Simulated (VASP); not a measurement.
A run of VASP 6.6.1 is set up as follows.

The input INCAR:

```
SYSTEM = I
PREC = Accurate ; ENCUT = 520
EDIFF = 1E-6 ; ISMEAR = -1
SIGMA = 0.06122561905347299 ; LREAL = .FALSE.
LASPH = .TRUE. ; NELM = 80
ALGO = Normal ; ISIF = 2
LWAVE = .FALSE. ; LCHARG = .FALSE.
GGA = PE ; NBANDS = 10
```

The input KPOINTS:

```
Automatic mesh
0
G
  37 37 37
  0 0 0
```

Contents of POSCAR:

```
I
1.0
   -2.0935024338      2.0935024338      2.0935024338
    2.0935024338     -2.0935024338      2.0935024338
    2.0935024338      2.0935024338     -2.0935024338
I
1
Direct
    0.0000000000      0.0000000000      0.0000000000
```

Potentials or basis: VASP PAW PBE potentials, release 64 (I).

Run with:

```console
$ cat potpaw_PBE.64/I/POTCAR > POTCAR
$ mpirun -np 1 vasp_std > vasp.out
```

(1) Estimate the pressure.

(2) Estimate the band gap on the k mesh.

## Answers

(1) -0.5 GPa.

(2) zero (an odd number of electrons rules out a gap without spin polarisation).

Caveat: spin-orbit coupling is left out, which moves the levels of the heavy elements; an odd number of electrons without spin polarisation forces a metal; a magnetic or distorted state may lie lower.

Time and hardware: the PBE single point behind this took 2.5 min (wall time) on one MPI rank of AMD EPYC 9R45 (Zen 5). The host was shared with other jobs.
